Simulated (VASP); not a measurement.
# O (Fd-3m) in VASP: single point with PBEsol

Aim: the single point of O with PBEsol.

Everything below comes from runs of VASP 6.6.1. Logs are shortened: lines on timing, memory, paths and dates and some standing lists are left out, and cuts for length are marked.

### 1 The cell of the first run

The structure is cubic, space group Fd-3m (No. 227). The conventional cell has a = 4.342 Å, b = 4.342 Å, c = 4.342 Å, α = 90.00°, β = 90.00°, γ = 90.00°. O (site symmetry -43m) has 4 O at 1.88 Å within 2.5 Å.

### 2 Single point, PBEsol

Input file INCAR:

```
SYSTEM = O
ALGO     = Normal         ! electronic algorithm
EDIFF    = 1E-6           ! SCF threshold, eV
ENCUT    = 600            ! plane-wave cutoff, eV
GGA      = PS             ! functional
GGA_COMPAT= .False.      
ISIF     = 2              ! what is computed and relaxed
ISMEAR   = -1             ! smearing method
LASPH    = .True.         ! aspherical terms in the spheres
LCHARG   = .False.        ! write CHGCAR
LREAL    = .False.        ! projectors in reciprocal space
LWAVE    = .False.        ! write WAVECAR
NBANDS   = 62             ! bands
NELM     = 120            ! most SCF steps
PREC     = Accurate       ! precision mode
SIGMA    = 0.05           ! smearing width, eV
```

Input file KPOINTS:

```
k-points
0
Gamma
  3 3 3
  0 0 0
```

Input file POSCAR:

```
O
1.0
    0.0000000000      4.3417120000      4.3417120000
    4.3417120000      0.0000000000      4.3417120000
    4.3417120000      4.3417120000      0.0000000000
O
16
Direct
    0.1250000000      0.1250000000      0.1250000000
    0.0000000000      0.0000000000      0.0000000000
    0.1250000000      0.1250000000      0.6250000000
    0.0000000000      0.0000000000      0.5000000000
    0.1250000000      0.6250000000      0.1250000000
    0.0000000000      0.5000000000      0.0000000000
    0.1250000000      0.6250000000      0.6250000000
    0.0000000000      0.5000000000      0.5000000000
    0.6250000000      0.1250000000      0.1250000000
    0.5000000000      0.0000000000      0.0000000000
    0.6250000000      0.1250000000      0.6250000000
    0.5000000000      0.0000000000      0.5000000000
    0.6250000000      0.6250000000      0.1250000000
    0.5000000000      0.5000000000      0.0000000000
    0.6250000000      0.6250000000      0.6250000000
    0.5000000000      0.5000000000      0.5000000000
```

Potentials or basis: VASP PAW PBE potentials, release 64 (O).

Run with:

```sh
$ cat potpaw_PBE.64/O/POTCAR > POTCAR
$ mpirun -np 1 vasp_std > vasp.out
```

OUTCAR:

```text
SYSTEM = O
   EDIFF = 1E-6
   ENCUT = 600
   GGA = PS
   ISIF = 2
   ISMEAR = -1
   LASPH = .True.
   LREAL = .False.
   NELM = 120
   PREC = Accurate

 ion  position               nearest neighbor table
   1  0.125  0.125  0.125-   4 1.88   6 1.88  10 1.88   2 1.88
   2  0.000  0.000  0.000-   3 1.88   5 1.88   9 1.88   1 1.88
   3  0.125  0.125  0.625-   2 1.88   8 1.88  12 1.88   4 1.88
   4  0.000  0.000  0.500-   1 1.88   7 1.88  11 1.88   3 1.88
   5  0.125  0.625  0.125-   2 1.88   8 1.88  14 1.88   6 1.88
   6  0.000  0.500  0.000-   1 1.88   7 1.88  13 1.88   5 1.88
[... 8 lines left out ...]
  15  0.625  0.625  0.625-   8 1.88  12 1.88  14 1.88  16 1.88
  16  0.500  0.500  0.500-   7 1.88  11 1.88  13 1.88  15 1.88

  LATTYP: Found a face centered cubic cell.
 ALAT       =     8.6834240000

  Lattice vectors:

 A1 = (   0.0000000000,   4.3417120000,   4.3417120000)
 A2 = (   4.3417120000,   0.0000000000,   4.3417120000)
 A3 = (   4.3417120000,   4.3417120000,   0.0000000000)

Analysis of symmetry for initial positions (statically):
=====================================================================
 Subroutine PRICEL returns following result:

  LATTYP: Found a face centered cubic cell.
 ALAT       =     4.3417120000

  Lattice vectors:

 A1 = (   0.0000000000,   2.1708560000,   2.1708560000)
 A2 = (   2.1708560000,   0.0000000000,   2.1708560000)
 A3 = (   2.1708560000,   2.1708560000,   0.0000000000)

   8 primitive cells build up your supercell.

 Routine SETGRP: Setting up the symmetry group for a
 face centered cubic supercell.

 Subroutine GETGRP returns: Found 48 space group operations
 (whereof 24 operations were pure point group operations)
 out of a pool of 48 trial point group operations.

The static configuration has the point symmetry T_d .
 The point group associated with its full space group is O_h .

Analysis of symmetry for dynamics (positions and initial velocities):
=====================================================================
 Subroutine PRICEL returns following result:

  LATTYP: Found a face centered cubic cell.
 ALAT       =     4.3417120000

  Lattice vectors:

 A1 = (   0.0000000000,   2.1708560000,   2.1708560000)
 A2 = (   2.1708560000,   0.0000000000,   2.1708560000)
 A3 = (   2.1708560000,   2.1708560000,   0.0000000000)

   8 primitive cells build up your supercell.

 Routine SETGRP: Setting up the symmetry group for a
 face centered cubic supercell.

 Subroutine GETGRP returns: Found 48 space group operations
 (whereof 24 operations were pure point group operations)
 out of a pool of 48 trial point group operations.

The dynamic configuration has the point symmetry T_d .
 The point group associated with its full space group is O_h .

 Subroutine INISYM returns: Found 48 space group operations
 (whereof 24 operations are pure point group operations),
 and found     8 'primitive' translations

----------------------------------------------------------------------------------------

                                     Primitive cell

  volume of cell :      20.4608

  direct lattice vectors                    reciprocal lattice vectors
     0.000000000  2.170856000  2.170856000    -0.230323891  0.230323891  0.230323891
     2.170856000  0.000000000  2.170856000     0.230323891 -0.230323891  0.230323891
     2.170856000  2.170856000  0.000000000     0.230323891  0.230323891 -0.230323891

  length of vectors
     3.070053997  3.070053997  3.070053997     0.398932681  0.398932681  0.398932681

  position of ions in fractional coordinates (direct lattice)
     0.250000000  0.250000000  0.250000000
     0.000000000  0.000000000  0.000000000

  ion indices of the primitive-cell ions
   primitive index   ion index
                 1           1
                 2           2

----------------------------------------------------------------------------------------

 KPOINTS: k-points

Automatic generation of k-mesh.
 Grid dimensions read from file:
 generate k-points for:    3    3    3

 Generating k-lattice:

  Cartesian coordinates                     Fractional coordinates (reciprocal lattice)
    -0.038387315  0.038387315  0.038387315     0.333333333  0.000000000  0.000000000
     0.038387315 -0.038387315  0.038387315     0.000000000  0.333333333  0.000000000
     0.038387315  0.038387315 -0.038387315     0.000000000  0.000000000  0.333333333

  Length of vectors
     0.066488780  0.066488780  0.066488780

  Shift w.r.t. Gamma in fractional coordinates (k-lattice)
     0.000000000  0.000000000  0.000000000

 Subroutine IBZKPT returns following result:
 ===========================================

 Found      4 irreducible k-points:

 Following reciprocal coordinates:
            Coordinates               Weight
  0.000000  0.000000  0.000000      1.000000
  0.333333  0.000000  0.000000      8.000000
  0.333333  0.333333  0.000000      6.000000
 -0.333333  0.333333  0.000000     12.000000
   k-points           NKPTS =      4   k-points in BZ     NKDIM =      4   number of bands    NBANDS=     62
   number of dos      NEDOS =    301   number of ions     NIONS =     16
   total plane-waves  NPLWV = 125000
   dimension x,y,z NGX =    50 NGY =   50 NGZ =   50
   dimension x,y,z NGXF=   100 NGYF=  100 NGZF=  100
   ions per type =              16
   NGX,Y,Z   is equivalent  to a cutoff of  13.54, 13.54, 13.54 a.u.
   NGXF,Y,Z  is equivalent  to a cutoff of  27.08, 27.08, 27.08 a.u.
 SYSTEM =  O
   PREC   = accura    normal or accurate (medium, high low for compatibility)
   ISTART =      0    job   : 0-new  1-cont  2-samecut
   ICHARG =      2    charge: 1-file 2-atom 10-const
   ISPIN  =      1    spin polarized calculation?
   LNONCOLLINEAR =      F non collinear calculations
   LSORBIT =      F    spin-orbit coupling
   LASPH  =      T    aspherical Exc in radial PAW
   ENCUT  =  600.0 eV  44.10 Ry    6.64 a.u.  12.26 12.26 12.26*2*pi/ulx,y,z
   NELM   =    120;   NELMIN=  2; NELMDL= -5     # of ELM steps
   EDIFF  = 0.1E-05   stopping-criterion for ELM
   LREAL  =      F    real-space projection
   EDIFFG = 0.1E-04   stopping-criterion for IOM
   NSW    =      0    number of steps for IOM
   IBRION =     -1    ionic relax: 0-MD 1-quasi-New 2-CG
   NFREE  =      0    steps in history (QN), initial steepest desc. (CG)
   ISIF   =      2    stress and relaxation
   ISYM   =      2    0-nonsym 1-usesym 2-fastsym
   POTIM  = 0.5000    time-step for ionic-motion
   TEBEG  =    0.0;   TEEND  =   0.0 temperature during run
   PSTRESS=    0.0 pullay stress
   NELECT =      96.0000    total number of electrons
   NUPDOWN=      -1.0000    fix difference up-down
   EMIN   =  10.00;   EMAX   =-10.00  energy-range for DOS
   EFERMI =   0.00;   METHOD = LEGACY
   ISMEAR =    -1;   SIGMA  =   0.05  broadening in eV -4-tet -1-fermi 0-gaus
   EFERMI_NEDOS =   21; number of points for ismear=-14 and -15
   IALGO  =     38    algorithm
   IMIX   =      4    mixing-type and parameters
     AMIX     =   0.40;   BMIX     =  1.00
     AMIX_MAG =   1.60;   BMIX_MAG =  1.00
  volume/ion in A,a.u.               =      10.23        69.04
  Fermi-wavevector in a.u.,A,eV,Ry     =   1.370338  2.589563 25.549361  1.877825
  Thomas-Fermi vector in A             =   2.496133
   LORBIT       =      0    0 simple, 1 ext, 2 COOP (PROOUT), +10 PAW based schemes
   GGA     = PS    functional components
   LHFCALC =     F    Hartree Fock is set to
   AEXX    =    0.0000 exact exchange contribution
   IVDW    =     0    specifies the selected vdW correction
   LEPSILON=     F    determine dielectric tensor
   LRPA    =     F    only Hartree local field effects (RPA)
 non-spin polarized calculation
  energy-cutoff  :      600.00
  volume of cell :      163.69
 maximum number of plane-waves:      5577
 NGX is ok and might be reduce to    50

 number of electron      95.9999990 magnetization

 Free energy of the ion-electron system (eV)
  ---------------------------------------------------
  ext. energy  EPLUGINS =         0.00000000
  ---------------------------------------------------
  free energy    TOTEN  =       -54.12263524 eV

  energy without entropy =      -54.02255519  energy(sigma->0) =      -54.07259522

 E-fermi :   0.8212     XC(G=0): -10.4664

 val. band max:        0.7203569792   @ k =  -0.3333   0.3333   0.0000
 cond. band min:       0.8669187430   @ k =   0.3333   0.3333   0.0000
 fundamental gap:      0.1465617637
 Fermi energy:         0.8212467365

 k-point     1 :       0.0000    0.0000    0.0000
  band No.  band energies     occupation
      1     -20.9679      2.00000
      2     -19.1271      2.00000
      3     -19.1271      2.00000
      4     -19.1271      2.00000
      5     -19.1271      2.00000
      6     -17.3584      2.00000
[... 52 lines left out ...]
     59       2.6428      0.00000
     60       2.6428      0.00000

 k-point     2 :       0.3333    0.0000    0.0000
  band No.  band energies     occupation
      1     -20.6324      2.00000
      2     -19.7679      2.00000
      3     -18.9174      2.00000
      4     -18.9174      2.00000
      5     -18.9174      2.00000
      6     -18.2994      2.00000
[... 52 lines left out ...]
     59       2.3417      0.00000
     60       2.3423      0.00000

 k-point     3 :       0.3333    0.3333    0.0000
  band No.  band energies     occupation
      1     -20.5150      2.00000
      2     -19.2359      2.00000
      3     -19.1793      2.00000
      4     -19.1793      2.00000
      5     -19.1793      2.00000
      6     -19.1793      2.00000
[... 52 lines left out ...]
     59       2.1336      0.00000
     60       2.1343      0.00000

 k-point     4 :      -0.3333    0.3333    0.0000
  band No.  band energies     occupation
      1     -20.1048      2.00000
      2     -19.7942      2.00000
      3     -19.7942      2.00000
      4     -18.9656      2.00000
      5     -18.9656      2.00000
      6     -18.2619      2.00000
[... 52 lines left out ...]
     59       2.0458      0.00000
     60       2.1485      0.00000
 [bands above 60 left out]

------------------------ aborting loop because EDIFF is reached ----------------------------------------

  FORCE on cell =-STRESS in cart. coord.  units (eV):
  Direction    XX          YY          ZZ          XY          YZ          ZX
  --------------------------------------------------------------------------------------
  -------------------------------------------------------------------------------------
  Total       -0.7339522     -0.7339522     -0.7339522     -0.0000000      0.0000000      0.0000000
  in kB       -7.1839834     -7.1839834     -7.1839834     -0.0000000      0.0000000      0.0000000
  external PRESSURE =      -7.1839834 kB  Pullay stress =       0.0000000 kB

 VOLUME and BASIS-vectors are now :
 -----------------------------------------------------------------------------
  energy-cutoff  :      600.00
  volume of cell :      163.69
      direct lattice vectors                 reciprocal lattice vectors
     0.000000000  4.341712000  4.341712000    -0.115161945  0.115161945  0.115161945
     4.341712000  0.000000000  4.341712000     0.115161945 -0.115161945  0.115161945
     4.341712000  4.341712000  0.000000000     0.115161945  0.115161945 -0.115161945

 POSITION                                       TOTAL-FORCE (eV/Angst)
 -----------------------------------------------------------------------------------
      1.08543      1.08543      1.08543        -0.000000      0.000000      0.000000
      0.00000      0.00000      0.00000         0.000000     -0.000000     -0.000000
      3.25628      3.25628      1.08543        -0.000000     -0.000000     -0.000000
      2.17086      2.17086      0.00000         0.000000      0.000000      0.000000
      3.25628      1.08543      3.25628        -0.000000     -0.000000      0.000000
      2.17086      0.00000      2.17086         0.000000      0.000000     -0.000000
[... 8 lines left out ...]
      5.42714      5.42714      5.42714        -0.000000     -0.000000      0.000000
      4.34171      4.34171      4.34171         0.000000      0.000000     -0.000000
 -----------------------------------------------------------------------------------
    total drift:                               -0.000001     -0.000001     -0.000002

  FREE ENERGIE OF THE ION-ELECTRON SYSTEM (eV)
  ---------------------------------------------------
  free  energy   TOTEN  =       -54.1226352411 eV

  energy  without entropy=      -54.0225551942  energy(sigma->0) =      -54.07259522
```

It took 1.8 min on 1 thread of Intel Xeon 8259CL, shared host; peak memory 0.34 GiB.

What came out:

| Quantity | Value |
| --- | --- |
| Free energy | -54.1226 eV |
| Pressure | -0.7 GPa |
| Band gap on the k mesh | zero (bands 48 and 49 overlap by 0.61 eV) |

Caveat: the k points lie up to 0.42 Å⁻¹ apart, too coarse for converged energies and pressures of a metal; the PAW data sets were made with another functional, which shifts forces and pressure a little.

The gap in the log of VASP goes by the Fermi energy; the results here count the filled bands.